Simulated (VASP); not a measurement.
SnTe: single point with PBE

SnTe:

```
Sn Te
1.0
     0.04690    3.20433    3.20433
     3.20433    0.04690    3.20433
     3.20433    3.20433    0.04690
Sn Te
1 1
Direct
  0.00000 0.00000 0.00000
  0.50000 0.50000 0.50000
```

This cell differs from its parent crystal: epitaxial 111 strain -1.0%.

```
Program             : VASP 6.6.1
Task                : single point
Functional          : PBE
Potentials or basis : VASP PAW PBE potentials, release 64 (Sn_d, Te)
Cutoff              : 500 eV
k mesh              : 8 × 8 × 8
Occupations         : fermi-dirac, width 0.02 eV
Spin                : no spin polarisation
```

```json
{"Pressure": "0.9 GPa", "Band gap on the k mesh": "zero (bands 10 and 11 overlap by 0.14 eV)"}
```

Stress tensor (GPa, compression positive):
```
 0.90 -0.20 -0.20
-0.20  0.90 -0.20
-0.20 -0.20  0.90
```

Levels at points of the mesh, in eV from the Fermi level:
```
           k point  band 6  band 7  band 8  band 9  band 10  band 11  band 12  band 13  band 14  band 15
(0.00, 0.00, 0.00)  -12.60   -4.80   -2.21   -2.00    -2.00     3.26     3.26     3.33     4.63     4.89
(0.50, 0.00, 0.00)  -11.38   -8.17   -1.80   -1.73    -0.03     0.00     0.35     0.42     7.71     8.43
(0.50, 0.50, 0.00)  -11.11   -6.45   -5.38   -3.68    -3.54     2.28     4.75     4.80     6.17     8.91
(0.50, 0.50, 0.50)  -11.42   -8.25   -1.67   -1.67     0.14     0.16     0.51     0.51     7.63     8.56
```

Run time: 84 s on 1 thread of Intel Xeon 8481C (shared host), peak memory 0.24 GiB.

Caveat: the cell differs from its parent crystal (epitaxial 111 strain -1.0%); semilocal functionals underestimate gaps, and a narrow one can read as zero; spin-orbit coupling is left out, which moves the levels of the heavy elements.
